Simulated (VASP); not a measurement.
# SnO2 in VASP: a series of runs, part 2 of 2

VASP 6.6.1. Earlier steps stand in the parts before.

## (4) Single point, PBE

INCAR reads:

```
PREC = Accurate ; ENCUT = 520
EDIFF = 1E-6 ; ISMEAR = 1
SIGMA = 0.1 ; LREAL = False
LASPH = True ; NELM = 120
ALGO = Normal ; ISIF = 2
LWAVE = False ; LCHARG = True
LDIPOL = True ; IDIPOL = 3
DIPOL = 0.5 0.5 0.502 ; GGA = PE
LELF = True ; LVHAR = True
LVACPOTAV = True ; NBANDS = 93
GGA_COMPAT = False ; NELMDL = -8
```

KPOINTS reads:

```
regular mesh
0
Gamma
  6 4 1
```

POSCAR reads:

```
SnO2
1.0
    3.1865000000      0.0000000000      0.0000000000
    0.0000000000      4.7380000000      0.0000000000
    0.0000000000      0.0000000000     25.3000398000
Sn O
6 12
Direct
    0.0000000000      0.0000000000      0.2371537771
    0.5000000000      0.5000000000      0.3307899935
    0.0000000000      0.0000000000      0.4244262098
    0.5000000000      0.5000000000      0.5180624261
    0.0000000000      0.0000000000      0.6116986425
    0.5000000000      0.5000000000      0.7053348588
    0.0000000000      0.3071000000      0.2946651412
    0.5000000000      0.1929000000      0.3883013575
    0.0000000000      0.6929000000      0.3669148457
    0.5000000000      0.8071000000      0.2732786294
    0.0000000000      0.3071000000      0.4819375739
    0.5000000000      0.1929000000      0.5755737902
    0.0000000000      0.6929000000      0.5541872784
    0.5000000000      0.8071000000      0.4605510621
    0.0000000000      0.3071000000      0.6692100065
    0.5000000000      0.1929000000      0.7628462229
    0.0000000000      0.6929000000      0.7414597111
    0.5000000000      0.8071000000      0.6478234947
```

Potentials or basis: VASP PAW PBE potentials, release 64 (Sn_d, O).

Started as:

```bash
$ cat potpaw_PBE.64/Sn_d/POTCAR potpaw_PBE.64/O/POTCAR > POTCAR
$ mpirun -np 1 vasp_std > vasp.out
```

OUTCAR:

```text
PREC = Accurate
   ENCUT = 520
   EDIFF = 1E-6
   ISMEAR = 1
   LREAL = False
   LASPH = True
   NELM = 120
   ISIF = 2
   GGA = PE
   NELMDL = -8

 ion  position               nearest neighbor table
   1  0.000  0.000  0.237-  10 2.05  10 2.05   7 2.06   2 3.71   2 3.71   2 3.71   2 3.71
   2  0.500  0.500  0.331-   9 2.05   9 2.05   7 2.05   7 2.05   8 2.06  10 2.06   3 3.71   3 3.71
                             3 3.71   3 3.71   1 3.71   1 3.71   1 3.71   1 3.71
   3  0.000  0.000  0.424-  14 2.05  14 2.05   8 2.05   8 2.05  11 2.06   9 2.06   4 3.71   4 3.71
                             4 3.71   4 3.71   2 3.71   2 3.71   2 3.71   2 3.71
   4  0.500  0.500  0.518-  11 2.05  11 2.05  13 2.05  13 2.05  14 2.06  12 2.06   3 3.71   3 3.71
                             3 3.71   3 3.71   5 3.71   5 3.71   5 3.71   5 3.71
   5  0.000  0.000  0.612-  18 2.05  18 2.05  12 2.05  12 2.05  15 2.06  13 2.06   6 3.71   6 3.71
                             6 3.71   6 3.71   4 3.71   4 3.71   4 3.71   4 3.71
   6  0.500  0.500  0.705-  15 2.05  17 2.05  15 2.05  17 2.05  16 2.06  18 2.06   5 3.71   5 3.71
[... 1362 lines left out ...]
     3.186500000  0.000000000  0.000000000     0.313823945  0.000000000  0.000000000
     0.000000000  4.738000000  0.000000000     0.000000000  0.211059519  0.000000000
     0.000000000  0.000000000 25.300039800     0.000000000  0.000000000  0.039525630

 POSITION                                       TOTAL-FORCE (eV/Angst)
 -----------------------------------------------------------------------------------
      0.00000      0.00000      6.00000         0.000000      0.291915     -1.501562
      1.59325      2.36900      8.36900         0.000000      0.042027      0.856266
      0.00000      0.00000     10.73800         0.000000      0.032799      0.547421
      1.59325      2.36900     13.10700         0.000000     -0.066234      0.503422
      0.00000      0.00000     15.47600         0.000000      0.114895      0.513037
      1.59325      2.36900     17.84500         0.000000      0.213698      0.954104
[... 10 lines left out ...]
      0.00000      3.28296     18.75896         0.000000      0.395093      0.736248
      1.59325      3.82404     16.38996         0.000000     -0.109294     -0.104637
 -----------------------------------------------------------------------------------
    total drift:                                0.000000     -0.000012      0.003506

  FREE ENERGIE OF THE ION-ELECTRON SYSTEM (eV)
  ---------------------------------------------------
  free  energy   TOTEN  =      -104.9132923994 eV

  energy  without entropy=     -104.9165030717  energy(sigma->0) =     -104.91436262

 vacuum level on the upper side and lower side of the slab         9.869         5.617
```

Wall time 65 min (1 thread of Oxide Virtual Turin-like, shared host); peak memory 0.54 GiB.

What came out:

```
Free energy            : -104.9133 eV
Largest force          : 1.530 eV/Å
Band gap on the k mesh : zero (bands 78 and 79 overlap by 0.22 eV)
```

Forces in eV/Å, atoms in the order of the input:
```
Sn   0.000  0.292 -1.502
Sn   0.000  0.042  0.856
Sn   0.000  0.033  0.547
Sn   0.000 -0.066  0.503
Sn   0.000  0.115  0.513
Sn   0.000  0.214  0.954
O    0.000 -0.066 -0.375
O    0.000  0.314 -0.520
O    0.000  0.173 -0.017
O    0.000 -0.553  0.187
O    0.000 -0.296 -0.471
O    0.000  0.317 -0.513
O    0.000  0.131 -0.030
O    0.000 -0.124 -0.045
O    0.000 -0.556 -0.915
O    0.000 -0.256  0.195
O    0.000  0.395  0.736
O    0.000 -0.109 -0.105
```

Levels at points of the mesh, in eV from the Fermi level:
| k point | band 75 | band 76 | band 77 | band 78 | band 79 | band 80 | band 81 | band 82 |
| --- | --- | --- | --- | --- | --- | --- | --- | --- |
| (0.00, 0.00, 0.00) | -0.62 | -0.58 | -0.05 | 0.16 | 0.35 | 1.50 | 2.67 | 3.71 |
| (0.50, 0.00, 0.00) | -0.61 | -0.61 | -0.21 | -0.13 | -0.07 | 2.77 | 5.42 | 5.68 |
| (0.00, 0.50, 0.00) | -0.68 | -0.59 | -0.40 | -0.05 | 0.05 | 2.51 | 3.92 | 4.00 |
| (0.50, 0.50, 0.00) | -0.33 | -0.30 | -0.07 | -0.02 | 0.11 | 2.44 | 4.54 | 4.88 |

Caveat: spin-orbit coupling is left out, which moves the levels of the heavy elements.

## (5) The runs side by side

| cell | gap on the mesh (eV) | largest force (eV/Å) |
| --- | --- | --- |
| a = 3.187, b = 4.738, c = 15.824 Å, 6 atoms, atomic positions A | none | 2.44 |
| a = 3.187, b = 4.738, c = 20.562 Å, 12 atoms, atomic positions B | none | 1.32 |
| a = 3.187, b = 4.738, c = 25.300 Å, 18 atoms, atomic positions C | none | 1.53 |

Alike in all rows: task single point; level PBE; potentials or basis VASP PAW PBE potentials, release 64 (Sn_d, O); no spin polarisation; k mesh 6 × 4 × 1; cutoff (eV) 520; smearing methfessel-paxton 0.1 eV.

Caveats: spin-orbit coupling is left out, which moves the levels of the heavy elements.

Absolute energies hang on the potentials; compare differences alone.
